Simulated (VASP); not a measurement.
Here is a VASP 6.6.1 calculation.

The input INCAR:

```
ALGO = Normal ; EDIFF = 1E-6
ENCUT = 520 ; GGA = PE
ISIF = 2 ; ISMEAR = -1
ISPIN = 2 ; LASPH = True
LCHARG = True ; LELF = True
LMAXMIX = 4 ; LORBIT = 11
LREAL = False ; LVHAR = True
LWAVE = False ; MAGMOM = 3
NBANDS = 14 ; NELM = 150
PREC = Accurate ; SIGMA = 0.03
```

Contents of KPOINTS:

```
k-points
0
Gamma
  18 18 18
```

Contents of POSCAR:

```
Fe
1.0
    2.4142815905      0.0000000000      0.0000000000
    0.0000000000      2.4142815905      0.0000000000
    0.0000000000      0.0000000000      2.4142815905
Fe
1
Direct
    0.0000000000      0.0000000000      0.0000000000
```

Potentials or basis: VASP PAW PBE potentials, release 64 (Fe).

The run is started by

```sh
$ cat potpaw_PBE.64/Fe/POTCAR > POTCAR
$ mpirun -np 1 vasp_std > vasp.out
```

(1) What does it give for the net moment?

(2) What does it give for the site moments?

(3) Predict the pressure.

Results:

(1) 2.52 μB per cell.

(2) Fe +2.51 μB.

(3) -6.2 GPa.

Timing: the PBE single point behind this took 52 s on one MPI rank of Intel Xeon 6975P-C. The host was shared with other jobs.
